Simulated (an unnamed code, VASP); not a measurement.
In2PN: VASP beside the unnamed code

```
N In P
1.0
     3.91856    0.00000    0.00000
     0.00000    3.91856    0.00000
     0.00000    0.00000    5.50633
N In P
1 2 1
Direct
  0.00000 0.00000 0.00000
  0.00000 0.50000 0.79113
  0.50000 0.00000 0.20887
  0.50000 0.50000 0.50000
```

Change from the starting cell: hydrostatic strain +1.5%.

Alike in both runs: task single point; functional PBE; k mesh 6 × 6 × 6; occupations fermi-dirac, width 0.02 eV; no spin polarisation.

```csv
,VASP,unnamed code
version,VASP 6.6.1,unnamed code
potentials or method,"VASP PAW PBE potentials, release 64 (N, In_d, P)","plane waves, PAW"
plane-wave cutoff (eV),520,420
valence electrons in the cell,36,36
```

```csv
,VASP,unnamed code,unnamed code less VASP
pressure (GPa),-1.1,-1.2,-0.01
rms of the force components (eV/Å),0.028,0.018,-0.0099
```

Time and hardware:

|  | VASP | unnamed code |
| --- | --- | --- |
| wall time | not given | 5.4 s |
| run on | 1 core | 4 threads |
| processor | AMD EPYC 9R45 (Zen 5) | not recorded |
| launch command | `mpirun -np 1 vasp_std > vasp.out` | `dft run input.yaml --threads 4 --pin off --max-ram 3686MiB --backend cpu --events-out ev --progress --plain --runs-dir out` |

Each time is that of a single run on a shared host, so it is rough. A run may also have computed things that aren't shown. The unnamed code was a development build.
